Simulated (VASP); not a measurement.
# GaP (Imm2) in VASP: notebook, part 2 of 2

VASP 6.6.1. The steps go on from the part before.

### Step 4. Single point, r2SCAN (strained cell)

Input file POSCAR:

```
GaP
1.0
    0.0210262430      2.7195499736      2.6985237307
    2.7195499736      0.0210262430      2.6985237307
    2.7405762166      2.7405762166      0.0000000000
Ga P
1 1
Direct
    0.0010928089      0.0010928089     -0.0010928089
    0.2489071911      0.2489071911      0.2510928089
```

Input file INCAR.step1:

```
SYSTEM = GaP
PREC     = Accurate       ! precision mode
ENCUT    = 550            ! plane-wave cutoff, eV
ISMEAR   = 0              ! smearing method
SIGMA    = 0.02           ! smearing width, eV
LREAL    = .FALSE.        ! projectors in reciprocal space
LASPH    = .TRUE.         ! aspherical terms in the spheres
NELM     = 120            ! most SCF steps
NBANDS   = 16             ! bands
GGA      = PE             ! functional
ALGO     = Normal         ! electronic algorithm
EDIFF    = 1E-5           ! SCF threshold, eV
LWAVE    = .TRUE.         ! write WAVECAR
LCHARG   = .FALSE.        ! write CHGCAR
GGA_COMPAT= .FALSE.
```

Input file INCAR.step2:

```
SYSTEM = GaP
PREC     = Accurate       ! precision mode
ENCUT    = 550            ! plane-wave cutoff, eV
EDIFF    = 1E-6           ! SCF threshold, eV
ISMEAR   = 0              ! smearing method
SIGMA    = 0.02           ! smearing width, eV
LREAL    = .FALSE.        ! projectors in reciprocal space
LASPH    = .TRUE.         ! aspherical terms in the spheres
NELM     = 120            ! most SCF steps
ALGO     = Normal         ! electronic algorithm
ISIF     = 2              ! what is computed and relaxed
LWAVE    = .FALSE.        ! write WAVECAR
LCHARG   = .FALSE.        ! write CHGCAR
METAGGA  = R2SCAN         ! meta-GGA
LMIXTAU  = .TRUE.       
NBANDS   = 16             ! bands
ISTART   = 1            
GGA_COMPAT= .FALSE.
```

Input file KPOINTS:

```
Automatic mesh
0
G
  8 8 8
  0 0 0
```

Potentials or basis: VASP PAW PBE potentials, release 64 (Ga_d, P).

Started as:

```bash
> cat potpaw_PBE.64/Ga_d/POTCAR potpaw_PBE.64/P/POTCAR > POTCAR
> cp INCAR.step1 INCAR
> mpirun -np 1 vasp_std > vasp.out
> cp INCAR.step2 INCAR
> mpirun -np 1 vasp_std > vasp.out
```

OUTCAR:

```text
SYSTEM = GaP
   PREC = Accurate
   ENCUT = 550
   EDIFF = 1E-6
   ISMEAR = 0
   LREAL = .FALSE.
   LASPH = .TRUE.
   NELM = 120
   ISIF = 2
   METAGGA = R2SCAN
   ISTART = 1

 ion  position               nearest neighbor table
   1  0.001  0.001  0.999-   2 2.34   2 2.34   2 2.35   2 2.35
   2  0.249  0.249  0.251-   1 2.34   1 2.34   1 2.35   1 2.35

  LATTYP: Found a body centered orthorhombic cell.
 ALAT       =     3.8162888582
 B/A-ratio  =     1.0155835154
 C/A-ratio  =     1.4142135624

  Lattice vectors:

 A1 = (   2.7195499736,   0.0210262430,  -2.6985237307)
 A2 = (  -2.7195499736,  -0.0210262430,  -2.6985237307)
 A3 = (   0.0210262430,   2.7195499736,   2.6985237307)

Analysis of symmetry for initial positions (statically):
=====================================================================
 Subroutine PRICEL returns:
 Original cell was already a primitive cell.

 Routine SETGRP: Setting up the symmetry group for a
 body centered orthorhombic supercell.

 Subroutine GETGRP returns: Found  4 space group operations
 (whereof  4 operations were pure point group operations)
 out of a pool of  8 trial point group operations.

The static configuration has the point symmetry C_2v.

[... 162 lines left out ...]

 val. band max:        4.6574698803   @ k =   0.0000   0.0000   0.0000
 cond. band min:       6.3843431295   @ k =   0.5000   0.5000   0.0000
 fundamental gap:      1.7268732492
 Fermi energy:         4.7485908948

 k-point     1 :       0.0000    0.0000    0.0000
  band No.  band energies     occupation
      1     -10.4067      2.00000
      2     -10.4055      2.00000
      3     -10.4039      2.00000
      4     -10.2879      2.00000
      5     -10.2865      2.00000
      6      -8.5235      2.00000
[... 433 lines left out ...]
      3     -10.3823      2.00000
      4     -10.2948      2.00000
      5     -10.2806      2.00000
      6      -7.7453      2.00000
[... 8 lines left out ...]
     15      15.1863      0.00000
     16      16.4841      0.00000

 [... further k-points ...]

------------------------ aborting loop because EDIFF is reached ----------------------------------------

  FORCE on cell =-STRESS in cart. coord.  units (eV):
  Direction    XX          YY          ZZ          XY          YZ          ZX
  --------------------------------------------------------------------------------------
  -------------------------------------------------------------------------------------
  Total        0.2664032      0.2664032      0.4159801     -0.2885303      0.0000000      0.0000000
  in kB       10.6936419     10.6936419     16.6977809    -11.5818408      0.0000000      0.0000000
  external PRESSURE =      12.6950215 kB  Pullay stress =       0.0000000 kB

 VOLUME and BASIS-vectors are now :
 -----------------------------------------------------------------------------
  energy-cutoff  :      550.00
  volume of cell :       39.91
      direct lattice vectors                 reciprocal lattice vectors
     0.021026243  2.719549974  2.698523731    -0.185286494  0.185286494  0.185286494
     2.719549974  0.021026243  2.698523731     0.185286494 -0.185286494  0.185286494
     2.740576217  2.740576217  0.000000000     0.182443384  0.182443384 -0.185286494

 POSITION                                       TOTAL-FORCE (eV/Angst)
 -----------------------------------------------------------------------------------
      2.74058      2.74058      0.00590         0.000000      0.000000     -0.003845
      1.37029      1.37029      1.34336        -0.000000     -0.000000      0.003845
 -----------------------------------------------------------------------------------
    total drift:                               -0.000002     -0.000002     -0.004855

  FREE ENERGIE OF THE ION-ELECTRON SYSTEM (eV)
  ---------------------------------------------------
  free  energy   TOTEN  =       -21.4581926586 eV

  energy  without entropy=      -21.4581926586  energy(sigma->0) =      -21.45819266
```

Wall time 4.3 min (1 thread of Intel Xeon Platinum 8488C (Sapphire Rapids), shared host); peak memory 0.21 GiB.

Results:

| Item | Value |
| --- | --- |
| Free energy | -21.4582 eV |
| Pressure | 1.3 GPa |
| Largest force | 0.004 eV/Å |
| Band gap on the k mesh | 1.73 eV (least direct gap 2.41 eV) |

Forces in eV/Å, atoms in the order of the input:
```
Ga   0.000  0.000 -0.004
P    0.000  0.000  0.004
```

Caveat: the cell differs from its parent crystal (strained cell); the PAW data sets were made with another functional, which shifts forces and pressure a little. A k mesh can miss the band edges.

### Step 5. Single point, r2SCAN

POSCAR is that of step 4.

Input file INCAR.step1:

```
  PREC = Accurate
  ENCUT = 550
  ISMEAR = 0
  SIGMA = 0.01
  LREAL = F
  LASPH = T
  NELM = 120
  NBANDS = 16
  GGA = PE
  ALGO = Normal
  EDIFF = 1E-5
  LWAVE = T
  LCHARG = F
  GGA_COMPAT = F
```

Input file INCAR.step2:

```
  PREC = Accurate
  ENCUT = 550
  EDIFF = 1E-6
  ISMEAR = 0
  SIGMA = 0.01
  LREAL = F
  LASPH = T
  NELM = 120
  ALGO = Normal
  ISIF = 2
  LWAVE = F
  LCHARG = F
  METAGGA = R2SCAN
  LMIXTAU = T
  NBANDS = 16
  ISTART = 1
  GGA_COMPAT = F
```

Input file KPOINTS:

```
Automatic mesh
0
Gamma
  8 8 8
```

Potentials or basis: VASP PAW PBE potentials, release 64 (Ga_d, P).

Started as:

```bash
> cat potpaw_PBE.64/Ga_d/POTCAR potpaw_PBE.64/P/POTCAR > POTCAR
> cp INCAR.step1 INCAR
> mpirun -np 1 vasp_std > vasp.out
> cp INCAR.step2 INCAR
> mpirun -np 1 vasp_std > vasp.out
```

OUTCAR:

```text
PREC = Accurate
   ENCUT = 550
   EDIFF = 1E-6
   ISMEAR = 0
   LREAL = F
   LASPH = T
   NELM = 120
   ISIF = 2
   METAGGA = R2SCAN
   ISTART = 1

 ion  position               nearest neighbor table
   1  0.001  0.001  0.999-   2 2.34   2 2.34   2 2.35   2 2.35
   2  0.249  0.249  0.251-   1 2.34   1 2.34   1 2.35   1 2.35

  LATTYP: Found a body centered orthorhombic cell.
 ALAT       =     3.8162888582
 B/A-ratio  =     1.0155835154
 C/A-ratio  =     1.4142135624

  Lattice vectors:

 A1 = (   2.7195499736,   0.0210262430,  -2.6985237307)
 A2 = (  -2.7195499736,  -0.0210262430,  -2.6985237307)
 A3 = (   0.0210262430,   2.7195499736,   2.6985237307)

Analysis of symmetry for initial positions (statically):
=====================================================================
 Subroutine PRICEL returns:
 Original cell was already a primitive cell.

 Routine SETGRP: Setting up the symmetry group for a
 body centered orthorhombic supercell.

 Subroutine GETGRP returns: Found  4 space group operations
 (whereof  4 operations were pure point group operations)
[... 162 lines left out ...]

  energy without entropy =      -21.45819266  energy(sigma->0) =      -21.45819266

 E-fermi :   4.7486     XC(G=0): -10.6181

 val. band max:        4.6574698803   @ k =   0.0000   0.0000   0.0000
 cond. band min:       6.3843431295   @ k =   0.5000   0.5000   0.0000
 fundamental gap:      1.7268732492
 Fermi energy:         4.7485908948

 k-point     1 :       0.0000    0.0000    0.0000
  band No.  band energies     occupation
      1     -10.4067      2.00000
      2     -10.4055      2.00000
      3     -10.4039      2.00000
      4     -10.2879      2.00000
      5     -10.2865      2.00000
      6      -8.5235      2.00000
[... 433 lines left out ...]
      3     -10.3823      2.00000
      4     -10.2948      2.00000
      5     -10.2806      2.00000
      6      -7.7453      2.00000
[... 8 lines left out ...]
     15      15.1863      0.00000
     16      16.4841      0.00000

 [... further k-points ...]

------------------------ aborting loop because EDIFF is reached ----------------------------------------

  FORCE on cell =-STRESS in cart. coord.  units (eV):
  Direction    XX          YY          ZZ          XY          YZ          ZX
  --------------------------------------------------------------------------------------
  -------------------------------------------------------------------------------------
  Total        0.2664032      0.2664032      0.4159801     -0.2885303      0.0000000      0.0000000
  in kB       10.6936405     10.6936405     16.6977822    -11.5818405      0.0000000      0.0000000
  external PRESSURE =      12.6950210 kB  Pullay stress =       0.0000000 kB

 VOLUME and BASIS-vectors are now :
 -----------------------------------------------------------------------------
  energy-cutoff  :      550.00
  volume of cell :       39.91
      direct lattice vectors                 reciprocal lattice vectors
     0.021026243  2.719549974  2.698523731    -0.185286494  0.185286494  0.185286494
     2.719549974  0.021026243  2.698523731     0.185286494 -0.185286494  0.185286494
     2.740576217  2.740576217  0.000000000     0.182443384  0.182443384 -0.185286494

 POSITION                                       TOTAL-FORCE (eV/Angst)
 -----------------------------------------------------------------------------------
      2.74058      2.74058      0.00590         0.000000      0.000000     -0.003845
      1.37029      1.37029      1.34336        -0.000000     -0.000000      0.003845
 -----------------------------------------------------------------------------------
    total drift:                               -0.000002     -0.000002     -0.004855

  FREE ENERGIE OF THE ION-ELECTRON SYSTEM (eV)
  ---------------------------------------------------
  free  energy   TOTEN  =       -21.4581926586 eV

  energy  without entropy=      -21.4581926586  energy(sigma->0) =      -21.45819266
```

OSZICAR.step1:

```text
N       E                     dE             d eps       ncg     rms          rms(c)
DAV:   1     0.840327325965E+02    0.84033E+02   -0.91824E+03  3128   0.167E+03
DAV:   2    -0.274920300944E+01   -0.86782E+02   -0.82246E+02  3496   0.323E+02
DAV:   3    -0.926801847947E+01   -0.65188E+01   -0.64980E+01  3752   0.672E+01
DAV:   4    -0.937467962475E+01   -0.10666E+00   -0.10663E+00  3768   0.936E+00
DAV:   5    -0.937673360420E+01   -0.20540E-02   -0.20539E-02  3880   0.115E+00    0.432E+00
DAV:   6    -0.913029949145E+01    0.24643E+00   -0.37898E-01  4736   0.107E+01    0.286E+00
DAV:   7    -0.910186843101E+01    0.28431E-01   -0.98186E-02  4096   0.213E+00    0.113E+00
DAV:   8    -0.910214400483E+01   -0.27557E-03   -0.13518E-02  3648   0.141E+00    0.211E-01
DAV:   9    -0.910254146407E+01   -0.39746E-03   -0.13207E-03  3912   0.492E-01    0.781E-02
DAV:  10    -0.910260966443E+01   -0.68200E-04   -0.11211E-04  4672   0.122E-01    0.372E-02
DAV:  11    -0.910267838221E+01   -0.68718E-04   -0.91427E-05  3560   0.784E-02    0.509E-03
DAV:  12    -0.910267806565E+01    0.31657E-06   -0.24562E-06  2784   0.214E-02
   1 F= -.91026781E+01 E0= -.91026781E+01  d E =-.218188E-89
```

Run time: 4 min. Hardware: 1 thread of Intel Xeon Platinum 8488C (Sapphire Rapids), shared host; peak memory 0.21 GiB.

What came out:

- Free energy: -21.4582 eV
- Pressure: 1.3 GPa
- Largest force: 0.004 eV/Å
- Band gap on the k mesh: 1.73 eV (least direct gap 2.41 eV)

Forces in eV/Å, atoms in the order of the input:
```
Ga   0.000  0.000 -0.004
P    0.000  0.000  0.004
```

Caveat: the PAW data sets were made with another functional, which shifts forces and pressure a little. A k mesh can miss the band edges.

### Step 6. Single point, r2SCAN

POSCAR is that of step 5.

Input file INCAR.step1:

```
SYSTEM = GaP
ALGO     = Normal         ! electronic algorithm
EDIFF    = 1E-5           ! SCF threshold, eV
ENCUT    = 550            ! plane-wave cutoff, eV
GGA      = PE             ! functional
GGA_COMPAT= .FALSE.      
ISMEAR   = 0              ! smearing method
LASPH    = .TRUE.         ! aspherical terms in the spheres
LCHARG   = .FALSE.        ! write CHGCAR
LREAL    = .FALSE.        ! projectors in reciprocal space
LWAVE    = .TRUE.         ! write WAVECAR
NBANDS   = 16             ! bands
NELM     = 120            ! most SCF steps
PREC     = Accurate       ! precision mode
SIGMA    = 0.01           ! smearing width, eV
```

Input file INCAR.step2:

```
SYSTEM = GaP
ALGO     = Normal         ! electronic algorithm
EDIFF    = 1E-6           ! SCF threshold, eV
ENCUT    = 550            ! plane-wave cutoff, eV
GGA_COMPAT= .FALSE.      
ISIF     = 2              ! what is computed and relaxed
ISMEAR   = 0              ! smearing method
ISTART   = 1            
LASPH    = .TRUE.         ! aspherical terms in the spheres
LCHARG   = .FALSE.        ! write CHGCAR
LMIXTAU  = .TRUE.       
LREAL    = .FALSE.        ! projectors in reciprocal space
LWAVE    = .FALSE.        ! write WAVECAR
METAGGA  = R2SCAN         ! meta-GGA
NBANDS   = 16             ! bands
NELM     = 120            ! most SCF steps
PREC     = Accurate       ! precision mode
SIGMA    = 0.01           ! smearing width, eV
```

Input file KPOINTS:

```
k-points
0
G
  8 8 8
  0 0 0
```

Potentials or basis: VASP PAW PBE potentials, release 64 (Ga_d, P).

Started as:

```bash
> cat potpaw_PBE.64/Ga_d/POTCAR potpaw_PBE.64/P/POTCAR > POTCAR
> cp INCAR.step1 INCAR
> mpirun -np 1 vasp_std > vasp.out
> cp INCAR.step2 INCAR
> mpirun -np 1 vasp_std > vasp.out
```

It took 4.3 min on 1 thread of Intel Xeon Platinum 8488C (Sapphire Rapids), shared host; peak memory 0.21 GiB.

Results (log left out):

| Item | Value |
| --- | --- |
| Free energy | -21.4582 eV |
| Pressure | 1.3 GPa |
| Largest force | 0.004 eV/Å |
| Band gap on the k mesh | 1.73 eV (least direct gap 2.41 eV) |

Forces in eV/Å, atoms in the order of the input:
```
Ga   0.000  0.000 -0.004
P    0.000  0.000  0.004
```

Stress tensor (GPa, compression positive):
```
 1.07 -1.16  0.00
-1.16  1.07  0.00
 0.00  0.00  1.67
```

Levels at points of the mesh, in eV from the valence-band top:
```
           k point  band 6  band 7  band 8  band 9  band 10  band 11  band 12  band 13
(0.00, 0.00, 0.00)  -13.18   -0.13   -0.02    0.00     2.41     4.05     4.14     4.24
(0.50, 0.00, 0.00)  -10.93   -6.96   -1.34   -1.22     1.95     4.91     5.03     8.77
(0.50, 0.50, 0.00)   -9.99   -7.04   -3.03   -2.84     1.73     2.06    11.37    11.45
(0.00, 0.00, 0.50)  -11.01   -6.99   -1.21   -1.19     2.12     5.04     5.05     8.86
(0.50, 0.00, 0.50)  -10.03   -7.09   -2.88   -2.88     1.85     2.07    11.38    11.39
```

Caveat: the PAW data sets were made with another functional, which shifts forces and pressure a little. A k mesh can miss the band edges.

### Step 7. Summary

```tsv
cell	smearing	gap on the mesh (eV)	pressure (GPa)
a = 3.832, b = 3.832, c = 3.878 Å, angles 59.6, 59.6, 59.7°, 2 atoms	gaussian 0.02 eV	1.72	1.2
a = 3.831, b = 3.831, c = 3.875 Å, angles 59.6, 59.6, 59.7°, 2 atoms	gaussian 0.02 eV	1.73	1.3
a = 3.831, b = 3.831, c = 3.876 Å, angles 59.6, 59.6, 59.7°, 2 atoms	gaussian 0.02 eV	1.73	1.3
a = 3.831, b = 3.831, c = 3.876 Å, angles 59.6, 59.6, 59.7°, 2 atoms	gaussian 0.01 eV	1.73	1.3
```

Alike in all rows: task single point; level r2SCAN; potentials or basis VASP PAW PBE potentials, release 64 (Ga_d, P); no spin polarisation; k mesh 8 × 8 × 8; cutoff (eV) 550.

Caveats: the PAW data sets were made with another functional, which shifts forces and pressure a little.

Total energies depend on the potentials used, so only differences within one code and one set of settings carry meaning.
